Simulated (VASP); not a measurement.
# CdS (I-4m2) in VASP: notebook

CdS is run at these levels: PBE; tasks: single point, relaxation of the atoms.

Everything below comes from runs of VASP 6.6.1. Logs are shortened: lines on timing, memory, paths and dates and some standing lists are left out, and cuts for length are marked.

### Step 1. The cell of the first run

It takes space group I-4m2 (No. 119, tetragonal). The conventional cell has a = 4.233 Å, b = 4.233 Å, c = 5.843 Å, α = 90.00°, β = 90.00°, γ = 90.00°. Cd (site symmetry -4m2) has 4 S at 2.57 Å within 3.4 Å. Within 3.4 Å of S (site symmetry -4m2) lie 4 Cd at 2.57 Å.

### Step 2. Single point, PBE

File INCAR:

```
  PREC = Accurate
  ENCUT = 500
  EDIFF = 1E-6
  ISMEAR = 0
  SIGMA = 0.01
  LREAL = F
  LASPH = T
  NELM = 120
  ALGO = Normal
  ISIF = 2
  LWAVE = F
  LCHARG = T
  GGA = PE
  LELF = T
  LVHAR = T
  NBANDS = 16
  GGA_COMPAT = F
```

File KPOINTS:

```
Automatic mesh
0
Gamma
  8 8 8
```

File POSCAR:

```
CdS
1.0
    0.0000000000      2.9930180601      2.9216550243
    2.9930180601      0.0000000000      2.9216550243
    2.9930180601      2.9930180601      0.0000000000
Cd S
1 1
Direct
    0.0000000000      0.0000000000      0.0000000000
    0.2500000000      0.2500000000      0.2500000000
```

Potentials or basis: VASP PAW PBE potentials, release 64 (Cd, S).

On the command line:

```bash
$ cat potpaw_PBE.64/Cd/POTCAR potpaw_PBE.64/S/POTCAR > POTCAR
$ mpirun -np 1 vasp_std > vasp.out
```

OUTCAR:

```text
PREC = Accurate
   ENCUT = 500
   EDIFF = 1E-6
   ISMEAR = 0
   LREAL = F
   LASPH = T
   NELM = 120
   ISIF = 2
   GGA = PE

 ion  position               nearest neighbor table
   1  0.000  0.000  0.000-   2 2.57   2 2.57   2 2.57   2 2.57
   2  0.250  0.250  0.250-   1 2.57   1 2.57   1 2.57   1 2.57

  LATTYP: Found a body centered tetragonal cell.
 ALAT       =     4.2327667330
 C/A-ratio  =     1.3804942292

  Lattice vectors:

 A1 = (   0.0000000000,  -2.9930180601,  -2.9216550243)
 A2 = (   0.0000000000,   2.9930180601,  -2.9216550243)
 A3 = (   2.9930180601,   0.0000000000,   2.9216550243)

Analysis of symmetry for initial positions (statically):
=====================================================================
 Subroutine PRICEL returns:
 Original cell was already a primitive cell.

 Routine SETGRP: Setting up the symmetry group for a
 body centered tetragonal supercell.

 Subroutine GETGRP returns: Found  8 space group operations
 (whereof  8 operations were pure point group operations)
 out of a pool of 16 trial point group operations.

The static configuration has the point symmetry D_2d.

Analysis of symmetry for dynamics (positions and initial velocities):
=====================================================================
 Subroutine PRICEL returns:
 Original cell was already a primitive cell.

 Routine SETGRP: Setting up the symmetry group for a
 body centered tetragonal supercell.

 Subroutine GETGRP returns: Found  8 space group operations
 (whereof  8 operations were pure point group operations)
 out of a pool of 16 trial point group operations.

The dynamic configuration has the point symmetry D_2d.

 Subroutine INISYM returns: Found  8 space group operations
 (whereof  8 operations are pure point group operations),
 and found     1 'primitive' translations

----------------------------------------------------------------------------------------

                                     Primitive cell

  volume of cell :      52.3453

  direct lattice vectors                    reciprocal lattice vectors
     0.000000000  2.993018060  2.921655024    -0.167055457  0.167055457  0.171135879
     2.993018060  0.000000000  2.921655024     0.167055457 -0.167055457  0.171135879
     2.993018060  2.993018060  0.000000000     0.167055457  0.167055457 -0.171135879

  length of vectors
     4.182609854  4.182609854  4.232766733     0.291723397  0.291723397  0.291723397

  position of ions in fractional coordinates (direct lattice)
     0.000000000  0.000000000  0.000000000
     0.250000000  0.250000000  0.250000000

  ion indices of the primitive-cell ions
   primitive index   ion index
                 1           1
                 2           2

----------------------------------------------------------------------------------------

 KPOINTS: Automatic mesh

Automatic generation of k-mesh.
 Grid dimensions read from file:
 generate k-points for:    8    8    8

 Generating k-lattice:

  Cartesian coordinates                     Fractional coordinates (reciprocal lattice)
    -0.020881932  0.020881932  0.021391985     0.125000000 -0.000000000  0.000000000
     0.020881932 -0.020881932  0.021391985    -0.000000000  0.125000000  0.000000000
     0.020881932  0.020881932 -0.021391985     0.000000000  0.000000000  0.125000000

  Length of vectors
     0.036465425  0.036465425  0.036465425

  Shift w.r.t. Gamma in fractional coordinates (k-lattice)
     0.000000000  0.000000000  0.000000000

 Subroutine IBZKPT returns following result:
 ===========================================

 Found     59 irreducible k-points:

 Following reciprocal coordinates:
            Coordinates               Weight
  0.000000  0.000000  0.000000      1.000000
  0.125000 -0.000000  0.000000      8.000000
  0.250000 -0.000000  0.000000      8.000000
  0.375000  0.000000  0.000000      8.000000
  0.500000 -0.000000  0.000000      4.000000
  0.125000  0.125000  0.000000      2.000000
[... 16 lines left out ...]
  0.250000  0.000000  0.125000     16.000000
  0.375000  0.000000  0.125000     16.000000
 [... further k-points ...]
   k-points           NKPTS =     59   k-points in BZ     NKDIM =     59   number of bands    NBANDS=     16
   number of dos      NEDOS =    301   number of ions     NIONS =      2
   total plane-waves  NPLWV =  32768
   dimension x,y,z NGX =    32 NGY =   32 NGZ =   32
   dimension x,y,z NGXF=    64 NGYF=   64 NGZF=   64
   ions per type =               1   1
   NGX,Y,Z   is equivalent  to a cutoff of  12.72, 12.72, 12.57 a.u.
   NGXF,Y,Z  is equivalent  to a cutoff of  25.44, 25.44, 25.14 a.u.
 SYSTEM =  unknown system
   PREC   = accura    normal or accurate (medium, high low for compatibility)
   ISTART =      0    job   : 0-new  1-cont  2-samecut
   ICHARG =      2    charge: 1-file 2-atom 10-const
   ISPIN  =      1    spin polarized calculation?
   LNONCOLLINEAR =      F non collinear calculations
   LSORBIT =      F    spin-orbit coupling
   LASPH  =      T    aspherical Exc in radial PAW
   ENCUT  =  500.0 eV  36.75 Ry    6.06 a.u.   7.63  7.63  7.72*2*pi/ulx,y,z
   NELM   =    120;   NELMIN=  2; NELMDL= -5     # of ELM steps
   EDIFF  = 0.1E-05   stopping-criterion for ELM
   LREAL  =      F    real-space projection
   EDIFFG = 0.1E-04   stopping-criterion for IOM
   NSW    =      0    number of steps for IOM
   IBRION =     -1    ionic relax: 0-MD 1-quasi-New 2-CG
   NFREE  =      0    steps in history (QN), initial steepest desc. (CG)
   ISIF   =      2    stress and relaxation
   ISYM   =      2    0-nonsym 1-usesym 2-fastsym
   POTIM  = 0.5000    time-step for ionic-motion
   TEBEG  =    0.0;   TEEND  =   0.0 temperature during run
   PSTRESS=    0.0 pullay stress
   NELECT =      18.0000    total number of electrons
   NUPDOWN=      -1.0000    fix difference up-down
   EMIN   =  10.00;   EMAX   =-10.00  energy-range for DOS
   EFERMI =   0.00;   METHOD = LEGACY
   ISMEAR =     0;   SIGMA  =   0.01  broadening in eV -4-tet -1-fermi 0-gaus
   EFERMI_NEDOS =   21; number of points for ismear=-14 and -15
   IALGO  =     38    algorithm
   IMIX   =      4    mixing-type and parameters
     AMIX     =   0.40;   BMIX     =  1.00
     AMIX_MAG =   1.60;   BMIX_MAG =  1.00
  volume/ion in A,a.u.               =      26.17       176.62
  Fermi-wavevector in a.u.,A,eV,Ry     =   1.146938  2.167398 17.898000  1.315466
  Thomas-Fermi vector in A             =   2.283620
   LORBIT       =      0    0 simple, 1 ext, 2 COOP (PROOUT), +10 PAW based schemes
   GGA     = PE    functional components
   LHFCALC =     F    Hartree Fock is set to
   AEXX    =    0.0000 exact exchange contribution
   IVDW    =     0    specifies the selected vdW correction
   LEPSILON=     F    determine dielectric tensor
   LRPA    =     F    only Hartree local field effects (RPA)
 non-spin polarized calculation
 Gauss-broadening in eV      SIGMA  =   0.01
  energy-cutoff  :      500.00
  volume of cell :       52.35
 maximum number of plane-waves:      1345
 NGX is ok and might be reduce to    32

 number of electron      17.9999997 magnetization

 Free energy of the ion-electron system (eV)
  ---------------------------------------------------
  ext. energy  EPLUGINS =         0.00000000
  ---------------------------------------------------
  free energy    TOTEN  =        -6.14620771 eV

  energy without entropy =       -6.14620771  energy(sigma->0) =       -6.14620771

 E-fermi :   1.0147     XC(G=0):  -8.9020

 val. band max:        0.9142742219   @ k =   0.0000   0.0000   0.0000
 cond. band min:       1.8993436483   @ k =   0.0000   0.0000   0.0000
 fundamental gap:      0.9850694264
 Fermi energy:         1.0146707804

 k-point     1 :       0.0000    0.0000    0.0000
  band No.  band energies     occupation
      1     -11.1838      2.00000
      2      -6.6837      2.00000
      3      -6.6837      2.00000
      4      -6.6706      2.00000
      5      -6.2736      2.00000
      6      -6.2665      2.00000
[... 8 lines left out ...]
     15      12.1081      0.00000
     16      12.4224      0.00000

 k-point     2 :       0.1250   -0.0000    0.0000
  band No.  band energies     occupation
      1     -11.1286      2.00000
      2      -6.6644      2.00000
      3      -6.6567      2.00000
      4      -6.6269      2.00000
      5      -6.2736      2.00000
      6      -6.2680      2.00000
[... 8 lines left out ...]
     15      11.7857      0.00000
     16      12.6546      0.00000

 k-point     3 :       0.2500   -0.0000    0.0000
  band No.  band energies     occupation
      1     -10.9949      2.00000
      2      -6.6230      2.00000
      3      -6.6129      2.00000
      4      -6.4510      2.00000
      5      -6.2662      2.00000
      6      -6.2655      2.00000
[... 8 lines left out ...]
     15      11.4816      0.00000
     16      12.1035      0.00000

 k-point     4 :       0.3750    0.0000    0.0000
  band No.  band energies     occupation
      1     -10.8614      2.00000
      2      -6.5918      2.00000
      3      -6.5790      2.00000
      4      -6.2534      2.00000
      5      -6.2459      2.00000
      6      -6.1419      2.00000
[... 8 lines left out ...]
     15      12.2761      0.00000
     16      12.2948      0.00000

 k-point     5 :       0.5000   -0.0000    0.0000
  band No.  band energies     occupation
      1     -10.8065      2.00000
      2      -6.5824      2.00000
      3      -6.5684      2.00000
      4      -6.2429      2.00000
      5      -6.2330      2.00000
      6      -5.9358      2.00000
[... 8 lines left out ...]
     15      13.2218      0.00000
     16      13.3662      0.00000

 k-point     6 :       0.1250    0.1250    0.0000
  band No.  band energies     occupation
      1     -11.1087      2.00000
      2      -6.6454      2.00000
      3      -6.6454      2.00000
      4      -6.6280      2.00000
      5      -6.2788      2.00000
      6      -6.2619      2.00000
[... 8 lines left out ...]
     15      12.2247      0.00000
     16      13.2644      0.00000

 k-point     7 :       0.2500    0.1250    0.0000
  band No.  band energies     occupation
      1     -11.0005      2.00000
      2      -6.6125      2.00000
      3      -6.6004      2.00000
      4      -6.5076      2.00000
      5      -6.2785      2.00000
      6      -6.2494      2.00000
[... 8 lines left out ...]
     15      12.1717      0.00000
     16      13.3647      0.00000

 k-point     8 :       0.3750    0.1250    0.0000
  band No.  band energies     occupation
      1     -10.8678      2.00000
      2      -6.5773      2.00000
      3      -6.5637      2.00000
      4      -6.3349      2.00000
      5      -6.2336      2.00000
      6      -6.1683      2.00000
[... 8 lines left out ...]
     15      12.7622      0.00000
     16      12.9198      0.00000

 k-point     9 :       0.5000    0.1250    0.0000
  band No.  band energies     occupation
      1     -10.7889      2.00000
      2      -6.5586      2.00000
      3      -6.5524      2.00000
      4      -6.2780      2.00000
      5      -6.2305      2.00000
      6      -5.9193      2.00000
[... 8 lines left out ...]
     15      13.1796      0.00000
     16      13.3751      0.00000
[... 172 lines left out ...]
 k-point    19 :       0.5000    0.3750    0.0000
  band No.  band energies     occupation
      1     -10.7017      2.00000
      2      -6.4884      2.00000
      3      -6.4086      2.00000
      4      -6.3918      2.00000
      5      -6.2045      2.00000
      6      -5.8581      2.00000
[... 8 lines left out ...]
     15      13.4198      0.00000
     16      14.3113      0.00000

 k-point    20 :      -0.3750    0.3750    0.0000
  band No.  band energies     occupation
      1     -10.6969      2.00000
      2      -6.5029      2.00000
      3      -6.4309      2.00000
      4      -6.3504      2.00000
      5      -6.2283      2.00000
      6      -5.7528      2.00000
[... 8 lines left out ...]
     15      12.7120      0.00000
     16      14.9285      0.00000

 k-point    21 :       0.5000    0.5000    0.0000
  band No.  band energies     occupation
      1     -10.6833      2.00000
      2      -6.4916      2.00000
      3      -6.3820      2.00000
      4      -6.3820      2.00000
      5      -6.1930      2.00000
      6      -5.8460      2.00000
[... 8 lines left out ...]
     15      13.1604      0.00000
     16      14.1874      0.00000

 k-point    22 :       0.1250    0.0000    0.1250
  band No.  band energies     occupation
      1     -11.1112      2.00000
      2      -6.6455      2.00000
      3      -6.6398      2.00000
      4      -6.6325      2.00000
      5      -6.2857      2.00000
      6      -6.2579      2.00000
[... 8 lines left out ...]
     15      12.4143      0.00000
     16      13.1716      0.00000

 k-point    23 :       0.2500    0.0000    0.1250
  band No.  band energies     occupation
      1     -11.0046      2.00000
      2      -6.6159      2.00000
      3      -6.5925      2.00000
      4      -6.5085      2.00000
      5      -6.2879      2.00000
      6      -6.2481      2.00000
[... 8 lines left out ...]
     15      12.2743      0.00000
     16      13.4479      0.00000

 k-point    24 :       0.3750    0.0000    0.1250
  band No.  band energies     occupation
      1     -10.8715      2.00000
      2      -6.5844      2.00000
      3      -6.5542      2.00000
      4      -6.3213      2.00000
      5      -6.2391      2.00000
      6      -6.1858      2.00000
[... 8 lines left out ...]
     15      12.6851      0.00000
     16      12.9423      0.00000

 [... further k-points ...]

------------------------ aborting loop because EDIFF is reached ----------------------------------------

  FORCE on cell =-STRESS in cart. coord.  units (eV):
  Direction    XX          YY          ZZ          XY          YZ          ZX
  --------------------------------------------------------------------------------------
  -------------------------------------------------------------------------------------
  Total       -0.0660652     -0.0660652      0.0815303      0.0000000      0.0000000      0.0000000
  in kB       -2.0221146     -2.0221146      2.4954671      0.0000000      0.0000000      0.0000000
  external PRESSURE =      -0.5162541 kB  Pullay stress =       0.0000000 kB

 VOLUME and BASIS-vectors are now :
 -----------------------------------------------------------------------------
  energy-cutoff  :      500.00
  volume of cell :       52.35
      direct lattice vectors                 reciprocal lattice vectors
     0.000000000  2.993018060  2.921655024    -0.167055457  0.167055457  0.171135879
     2.993018060  0.000000000  2.921655024     0.167055457 -0.167055457  0.171135879
     2.993018060  2.993018060  0.000000000     0.167055457  0.167055457 -0.171135879

 POSITION                                       TOTAL-FORCE (eV/Angst)
 -----------------------------------------------------------------------------------
      0.00000      0.00000      0.00000         0.000000     -0.000000      0.000000
      1.49651      1.49651      1.46083        -0.000000      0.000000     -0.000000
 -----------------------------------------------------------------------------------
    total drift:                               -0.000000     -0.000000     -0.000000

  FREE ENERGIE OF THE ION-ELECTRON SYSTEM (eV)
  ---------------------------------------------------
  free  energy   TOTEN  =        -6.1462077105 eV

  energy  without entropy=       -6.1462077105  energy(sigma->0) =       -6.14620771
```

Wall time 98 s (1 thread of AMD EPYC 7R13, shared host); peak memory 0.17 GiB.

Results:

| Quantity | Value |
| --- | --- |
| Free energy | -6.1462 eV |
| Pressure | -0.1 GPa |
| Band gap on the k mesh | 0.98 eV |

Levels at points of the mesh, in eV from the valence-band top:
```csv
k point,band 7,band 8,band 9,band 10,band 11,band 12
"(0.00, 0.00, 0.00)",-0.07,-0.07,0.00,0.98,6.51,6.51
"(0.50, 0.00, 0.00)",-4.13,-0.77,-0.68,2.88,6.87,7.05
"(0.50, 0.50, 0.00)",-3.67,-1.80,-1.80,3.55,4.10,9.12
"(0.50, 0.00, 0.50)",-3.81,-1.73,-1.69,3.62,4.30,8.89
```

[end of part 1 of 2]
